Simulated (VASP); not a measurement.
A run of VASP 6.6.1 is set up as follows.

File POSCAR:

```
BeCdO2
1.0
    2.9640558785      0.0000000000      0.0000000000
    0.0000000000      2.9640558785      0.0000000000
    0.0000000000      0.0000000000      4.8164429294
Be O Cd
1 2 1
Direct
    0.0000000000      0.0000000000      0.0000000000
    0.0000000000      0.5000000000      0.1729813659
    0.5000000000      0.0000000000      0.8270186341
    0.5000000000      0.5000000000      0.5000000000
```

Contents of INCAR.step1:

```
  PREC = Accurate
  ENCUT = 520
  EDIFF = 1E-5
  ISMEAR = 0
  SIGMA = 0.01
  LREAL = F
  LASPH = T
  NELM = 100
  ALGO = Normal
  ISIF = 2
  LWAVE = T
  LCHARG = F
  NBANDS = 21
  GGA = PE
```

The input INCAR.step2:

```
  PREC = Accurate
  ENCUT = 520
  EDIFF = 1E-7
  ISMEAR = 0
  SIGMA = 0.01
  LREAL = F
  LASPH = T
  NELM = 100
  ALGO = Normal
  ISIF = 2
  LWAVE = F
  LCHARG = F
  GGA = PE
  LHFCALC = T
  HFSCREEN = 0.2079
  PRECFOCK = Normal
  NBANDS = 21
  ISTART = 1
```

Contents of KPOINTS:

```
Automatic mesh
0
Gamma
  6 6 4
```

Potentials or basis: VASP PAW PBE potentials, release 64 (Be, O, Cd).

The run is started by

```console
$ cat potpaw_PBE.64/Be/POTCAR potpaw_PBE.64/O/POTCAR potpaw_PBE.64/Cd/POTCAR > POTCAR
$ cp INCAR.step1 INCAR
$ mpirun -np 1 vasp_std > vasp.out
$ cp INCAR.step2 INCAR
$ mpirun -np 1 vasp_std > vasp.out
```

Problem. Predict the pressure.

Solution. 2.8 GPa.

Problem. Predict the band gap on the k mesh.

Solution. 2.46 eV.

Problem. Estimate the largest force.

Solution. 0.023 eV/Å.

Forces on the atoms (eV/Å):
```
Be   0.000  0.000  0.000
O    0.000  0.000  0.023
O    0.000  0.000 -0.023
Cd   0.000  0.000  0.000
```

Caveat: the cell differs from its parent crystal (biaxial xy strain -0.6%); the PAW data sets were made with another functional, which shifts forces and pressure a little.

Time and hardware: the HSE06 single point behind this (4 atoms in its input) took 53 min (wall time) on one MPI rank of Intel Xeon 6975P-C (Granite Rapids). The host was shared with other jobs, which can slow a run.
